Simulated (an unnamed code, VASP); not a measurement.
HfTi3O8 in VASP and in the unnamed code

```
Hf Ti O
1.0
     3.85831    0.00000    0.00000
     0.00000    3.85831    0.00000
     0.00000    0.00000    9.93748
Hf Ti O
1 3 8
Direct
  0.50000 0.50000 0.50000
  0.00000 0.00000 0.00000
  0.00000 0.50000 0.23766
  0.50000 0.00000 0.76234
  0.00000 0.00000 0.19940
  0.50000 0.50000 0.72001
  0.00000 0.50000 0.43997
  0.50000 0.00000 0.96088
  0.00000 0.50000 0.03912
  0.50000 0.00000 0.56003
  0.00000 0.00000 0.80060
  0.50000 0.50000 0.27999
```

Alike in both runs: task single point; functional PBE; k mesh 4 × 4 × 2; occupations gaussian, width 0.1 eV; no spin polarisation.

|  | VASP | unnamed code |
| --- | --- | --- |
| version | VASP 6.6.1 | unnamed code |
| potentials or method | VASP PAW PBE potentials, release 64 (Hf_pv, Ti_sv, O) | scalar-relativistic, plane waves, PAW |
| plane-wave cutoff (eV) | 600 | 420 |
| valence electrons in the cell | 94 | 110 |

VASP gave:

- gap on the k mesh at the Fermi level (eV): 2.07
- least direct gap on the mesh (eV): 2.20
- pressure (GPa): -0.4
- rms of the force components (eV/Å): 0.045

Problem. Estimate the unnamed code's values.

Solution. gap on the k mesh at the Fermi level (eV): 2.09; least direct gap on the mesh (eV): 2.22; pressure (GPa): 0.0; rms of the force components (eV/Å): 0.003.

Atom by atom the forces differ by 0.047 eV/Å (rms over components). VASP's potentials hold 94 valence electrons a cell and the unnamed code's 110, so a difference there can come from the potentials and not from the codes.

Neither program's run includes spin-orbit coupling.

Cost of the runs:

|  | VASP | unnamed code |
| --- | --- | --- |
| wall time | not given | 6 s |
| run on | 1 core | 4 threads |
| processor | virtual AMD Turin | Arm Neoverse N1 |
| launch command | `mpirun -np 1 vasp_std > vasp.out` | `dft run input.yaml --threads 4 --pin off --max-ram 8192MiB --backend cpu --events-out ev --progress --plain --runs-dir out` |

Each time is that of a single run on a shared host, so it is rough. A time includes anything else that the run computed. The unnamed code was a development build.
